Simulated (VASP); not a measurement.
Runs of VASP 6.6.1 on CsEu. The structure is that of space group P-6m2 (No. 187), or close to it. The cells are those of the table. 

```tsv
cell	gap on the mesh (eV)	pressure (GPa)	moment (μB)
a = 4.494, b = 4.494, c = 8.062 Å, angles 90.0, 90.0, 120.0°, 2 atoms	none	-0.4	7.67
a = 4.552, b = 4.552, c = 8.166 Å, angles 90.0, 90.0, 120.0°, 2 atoms	none	(b)	7.57
a = 4.523, b = 4.523, c = 8.114 Å, angles 90.0, 90.0, 120.0°, 2 atoms	none	-0.4	7.62
a = 4.464, b = 4.464, c = 8.009 Å, angles 90.0, 90.0, 120.0°, 2 atoms	none	(a)	7.72
```

Alike in all rows: task single point; level PBE; potentials or basis VASP PAW PBE potentials, release 64 (Eu, Cs_sv); spin collinear, ferromagnetic start; k mesh 7 × 7 × 4; cutoff (eV) 520; smearing fermi-dirac 0.05 eV.

**Question.** Fill in the values left out.

**Answer.** (a) -0.3; (b) -0.5.

Caveats: spin-orbit coupling is left out, which moves the levels of the heavy elements; semilocal functionals describe open f shells poorly, which spoils levels, moments and volumes.

A k mesh can miss the band edges, and the runs leave out spin-orbit coupling on Cs, Eu.

A gap of «none» marks levels without a gap at the run's occupations.

Time and hardware: 4 timed runs behind this (PBE single point; inputs of 2 atoms) took 6.1 to 11 min of wall time each, on one MPI rank of Intel Xeon 8481C or virtual AMD Turin. Launch command: `mpirun -np 1 vasp_std > vasp.out`. The hosts were shared with other jobs.
